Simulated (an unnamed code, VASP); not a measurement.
KAg: VASP beside the unnamed code

```
K Ag
1.0
     4.13102    0.00000    0.00000
     0.00000    4.13102    0.00000
     0.00000    0.00000    4.12012
K Ag
1 1
Direct
  0.50000 0.50000 0.50000
  0.00000 0.00000 0.00000
```

Alike in both runs: task relaxation of cell and atoms; functional PBE; k mesh 14 × 14 × 14; occupations gaussian, width 0.1 eV; no spin polarisation.

|  | VASP | unnamed code |
| --- | --- | --- |
| version | VASP 6.6.1 | unnamed code |
| potentials or method | VASP PAW PBE potentials, release 64 (K_sv, Ag) | scalar-relativistic, plane waves, PAW |
| plane-wave cutoff (eV) | 600 | 420 |
| valence electrons in the cell | 20 | 28 |

```tsv
	VASP	unnamed code	unnamed code less VASP
gap on the k mesh at the Fermi level, each at its own relaxed structure (eV)	none	none	-
relaxed volume (Å³/atom)	35.16	35.16	0.000
relaxed length of the cell vector where the two differ most in proportion (Å)	4.120	4.120	0.0000
```

A gap of «none» marks a metal or a gap that the smearing closes. VASP's potentials hold 20 valence electrons a cell and the unnamed code's 28, so a difference there can come from the potentials and not from the codes.

Noted on VASP's run: the relaxation stopped at its first step, so nothing moved.

Cost of the runs:

- unnamed code: 38 s of wall time on 1 thread of an Arm Neoverse V1, started by `dft run input.yaml --threads 1 --pin off --max-ram 2048MiB --backend cpu --events-out ev --progress --plain --runs-dir out`.

Each time is that of a single run on a shared host, so it is rough. The unnamed code's time covers its whole relaxation, of 2 steps. The unnamed code was a development build.
